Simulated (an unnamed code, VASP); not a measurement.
# One calculation of GdO, two programs

The input POSCAR:

```
GdO
1.0
    0.0000000000      2.7000000000      2.7000000000
    2.7000000000      0.0000000000      2.7000000000
    2.7000000000      2.7000000000      0.0000000000
Gd O
1 1
Direct
    0.0000000000      0.0000000000      0.0000000000
    0.7500000000      0.7500000000      0.7500000000
```

The input INCAR.step1:

```
SYSTEM = GdO
  PREC = Accurate
  ENCUT = 520
  EDIFF = 1E-5
  ISMEAR = -1
  SIGMA = 0.05
  LREAL = .FALSE.
  LASPH = .TRUE.
  NELM = 150
  ALGO = Normal
  ISIF = 2
  LWAVE = .TRUE.
  LCHARG = .FALSE.
  ISPIN = 2
  MAGMOM = 7 0
  LORBIT = 11
  LMAXMIX = 6
  NBANDS = 23
  GGA = PE
  KPAR = 4
```

The input INCAR.step2:

```
SYSTEM = GdO
  PREC = Accurate
  ENCUT = 520
  EDIFF = 1E-6
  ISMEAR = -1
  SIGMA = 0.05
  LREAL = .FALSE.
  LASPH = .TRUE.
  NELM = 150
  ALGO = Normal
  ISIF = 2
  LWAVE = .FALSE.
  LCHARG = .FALSE.
  ISPIN = 2
  MAGMOM = 7 0
  LORBIT = 11
  LMAXMIX = 6
  GGA = PE
  LHFCALC = .TRUE.
  AEXX = 0.25
  PRECFOCK = Normal
  NBANDS = 23
  ISTART = 1
  KPAR = 4
```

KPOINTS

```
regular mesh
0
G
  6 6 6
  0 0 0
```

File input:

```
crystal:
  lattice:
    - [0.0, 2.7, 2.7]
    - [2.7, 0.0, 2.7]
    - [2.7, 2.7, 0.0]
  atoms:
    - { symbol: Gd, position: [0.0, 0.0, 0.0], spin: 7.0 }
    - { symbol: O, position: [0.75, 0.75, 0.75] }
hamiltonian:
  xc: pbe0
  pseudopotentials: { kind: paw }
magnetization:
  spin_polarized: true
kpoints:
  mp_grid: { grid: [6, 6, 6] }
scf:
  occupations: { method: fermi_dirac, width: 0.05 }
output:
  forces: true
  stress: true
  eigenvalues: true
```

Alike in both runs: task single point; functional PBE0; k mesh 6 × 6 × 6; occupations fermi-dirac, width 0.05 eV; collinear spin.

|  | VASP | unnamed code |
| --- | --- | --- |
| version | VASP 6.6.1 | unnamed code |
| potentials or method | VASP PAW PBE potentials, release 64 (Gd, O) | unnamed-code PAW |
| plane-wave cutoff (eV) | 520 | 420 |
| valence electrons in the cell | 24 | 24 |

```tsv
	VASP	unnamed code	unnamed code less VASP
gap on the k mesh at the Fermi level (eV)	none	none	-
pressure (GPa)	-2.1	-2.1	-0.01
net moment per atom (μB)	4.00	4.00	-0.001
size of the moment on the site where the two differ most (μB)	7.07	7.03	-0.037
```

Site moments also hang on the region over which each program counts them. A gap of «none» marks a metal or a gap that the smearing closes.

Spin-orbit coupling is off throughout. Noted on the unnamed code's run: the magnetic or orbital state may not be the lowest.

How long it took:

- unnamed code: 41 s of wall time on 1 NVIDIA H100 GPU, with 2 threads of an AMD EPYC 7R13 (Zen 3).

Each time is that of a single run on a shared host, so it is rough. A run may also have computed things that aren't shown. The unnamed code was a development build. These times show the scale of the cost.
